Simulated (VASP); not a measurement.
SnSe2, 3 atoms in the cell. The structure is trigonal, space group P-3m1 (No. 164). The conventional cell has a = 3.811 Å, b = 3.811 Å, c = 6.136 Å, α = 90.00°, β = 90.00°, γ = 120.00°. Sn (site symmetry -3m) has 6 Se at 2.68 Å within 3.5 Å. Se (site symmetry 3m) has 3 Sn at 2.68 Å within 3.5 Å. 

```yaml
Program: VASP 6.6.1
Task: single point
Functional: PBEsol
Potentials_or_basis: VASP PAW PBE potentials, release 64 (Sn_d, Se)
Cutoff: 500 eV
k_mesh: 4 × 4 × 2
Occupations: gaussian, width 0.01 eV
Spin: no spin polarisation
Dipole_correction: no
Further_INCAR_settings: ALGO = Normal; EDIFF = 1e-06; NBANDS = 20
```

Potentials or basis: VASP PAW PBE potentials, release 64 (Sn_d, Se).

Command:

```bash
$ cat potpaw_PBE.64/Sn_d/POTCAR potpaw_PBE.64/Se/POTCAR > POTCAR
$ mpirun -np 1 vasp_std > vasp.out
```

Hardware: 1 thread of Intel(R) Xeon(R) 6975P-C (Granite Rapids), on a shared host.

How long does it take, and how much memory?

Wall time 7.7 s on 1 thread of Intel(R) Xeon(R) 6975P-C (Granite Rapids) (shared host), peak memory 0.18 GiB. Counts: scf iterations 12, k points 8.
